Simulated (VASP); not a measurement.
# Fe: single point with PBE

Fe:

```xyz
1
Lattice="-1.3611 1.3611 1.3611 1.3611 -1.3611 1.3611 1.3611 1.3611 -1.3611" Properties=species:S:1:pos:R:3 pbc="T T T"
Fe    0.0000    0.0000    0.0000
```

```
Program             : VASP 6.6.1
Task                : single point
Functional          : PBE
Potentials or basis : VASP PAW PBE potentials, release 64 (Fe)
Cutoff              : 520 eV
k mesh              : 55 × 55 × 55
Occupations         : fermi-dirac, width 0.0612256 eV
Spin                : no spin polarisation
```

```
Pressure               : 11.2 GPa
Band gap on the k mesh : zero (bands 4 and 5 overlap by 2.29 eV)
```

Levels at points of the mesh, in eV from the Fermi level:
```
           k point  band 2  band 3  band 4  band 5  band 6  band 7
(0.00, 0.00, 0.00)   -1.89   -1.89   -1.89   -0.05   -0.05   26.05
```

Run time: 3.2 min on 1 thread of Intel(R) Xeon(R) 6975P-C (Granite Rapids) (shared host), peak memory 0.52 GiB.

Caveat: the cell stands under pressure; the run has no spin polarisation. Spin polarisation is off, so any magnetic state and its effect on volume and gap are missing.
